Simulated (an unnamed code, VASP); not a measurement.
## One calculation of NbC, two programs

```
Nb C
1.0
     0.00000    2.23455    2.23455
     2.23455    0.00000    2.23455
     2.23455    2.23455    0.00000
Nb C
1 1
Direct
  0.00000 0.00000 0.00000
  0.50000 0.50000 0.50000
```

Alike in both runs: task single point; functional PBEsol; k mesh 8 × 8 × 8; occupations fermi-dirac, width 0.05 eV; no spin polarisation.

|  | VASP | unnamed code |
| --- | --- | --- |
| version | VASP 6.6.1 | unnamed code |
| potentials or method | VASP PAW PBE potentials, release 64 (Nb_sv, C), cutoff 600 eV | all-electron PAW datasets made for the crystal |

The unnamed code gave:

```
gap on the k mesh at the Fermi level (eV) : none
pressure (GPa)                            : -4.0
```

What did VASP give for the same quantities?

gap on the k mesh at the Fermi level (eV): none; pressure (GPa): -4.5.

VASP's potentials were made for PBE, not for PBEsol. A gap of «none» marks a metal or a gap that the smearing closes. The unnamed code ran all-electron here, and VASP with PAW potentials.

Noted on the unnamed code's run: the k mesh is thin for a metal, which can move the energy by tens of meV per atom.

Run times:

|  | VASP | unnamed code |
| --- | --- | --- |
| wall time | not given | 2.7 s |
| run on | 1 core | 2 threads |
| processor | Intel Xeon 6975P-C | AMD EPYC 7R43 (Zen 3) |
| launch command | `mpirun -np 1 vasp_std > vasp.out` | `dft run input.yaml --threads 2 --pin off --max-ram 8192MiB --backend cpu --events-out ev --progress --plain --runs-dir out` |

Each time is that of a single run on a host shared with other jobs, which can slow it. A run may also have computed things that aren't shown. The unnamed code was a development build. These times show the scale of the cost.
